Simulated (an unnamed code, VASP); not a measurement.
CuOs2 in VASP and in the unnamed code

Contents of INCAR:

```
PREC = Accurate ; ENCUT = 600
EDIFF = 1E-7 ; ISMEAR = 0
SIGMA = 0.1 ; LREAL = False
LASPH = True ; NELM = 120
ALGO = Normal ; ISIF = 3
LWAVE = False ; LCHARG = False
GGA = PE ; IBRION = 2
NSW = 90 ; EDIFFG = -0.04
GGA_COMPAT = False ; NELMIN = 4
```

KPOINTS

```
regular mesh
0
Gamma
  6 6 6
```

Contents of POSCAR:

```
CuOs2
1.0
    3.4060144480      0.0000000000      0.0000000000
   -1.7030072240      2.9496950376      0.0000000000
    0.0000000000      0.0000000000      3.6775903508
Cu Os
1 2
Direct
    0.0000000000      0.0000000000      0.0000000000
    0.3333333333      0.6666666667      0.5000000000
    0.6666666667      0.3333333333      0.5000000000
```

Input for the unnamed code:

```yaml
crystal:
  lattice:
    - [3.406014448, 0.0, 0.0]
    - [-1.703007224, 2.9496950376, 0.0]
    - [0.0, 0.0, 3.6775903508]
  atoms:
    - { symbol: Cu, position: [0.0, 0.0, 0.0] }
    - { symbol: Os, position: [0.3333333333, 0.6666666667, 0.5] }
    - { symbol: Os, position: [0.6666666667, 0.3333333333, 0.5] }
basis:
  ecutwfc: 420
kpoints:
  mp_grid: { grid: [6, 6, 6] }
hamiltonian:
  xc: pbe
scf:
  occupations: { method: gaussian, width: 0.1 }
  lower_state_search: "off"
output:
  forces: true
  stress: true
  eigenvalues: true
relax:
  adjacent_minimum: "off"
  f_tol: 0.04
  max_steps: 70
  cell: { stress_tol: 0.4 }
```

Alike in both runs: task relaxation of cell and atoms; functional PBE; k mesh 6 × 6 × 6; occupations gaussian, width 0.1 eV; no spin polarisation.

|  | VASP | unnamed code |
| --- | --- | --- |
| version | VASP 6.6.1 | unnamed code |
| potentials or method | VASP PAW PBE potentials, release 64 (Cu, Os), cutoff 600 eV | scalar-relativistic, plane waves, PAW |
| valence electrons in the cell | 27 | 51 |

```tsv
	VASP	unnamed code	unnamed code less VASP
gap on the k mesh at the Fermi level, each at its own relaxed structure (eV)	none	none	-
relaxed volume (Å³/atom)	14.32	14.32	0.000
relaxed cell length with the largest relative difference (Å)	2.660	2.658	-0.0016
```

A gap of «none» marks a metal or a gap that the smearing closes. VASP's potentials hold 27 valence electrons a cell and the unnamed code's 51, so a difference there can come from the potentials and not from the codes.

Spin-orbit coupling is off throughout. Noted on VASP's run: the volume moved by over 15 %.

How long it took:

- unnamed code: 20 s of wall time on 1 thread of an Intel Xeon 6975P-C (Granite Rapids), started by `dft run input.yaml --threads 1 --pin off --max-ram 2560MiB --backend cpu --events-out ev --progress --plain --runs-dir out`.

Each run was timed once on a shared host, so it is rough. The unnamed code's time covers its whole relaxation, of 17 steps. The unnamed code was a development build.
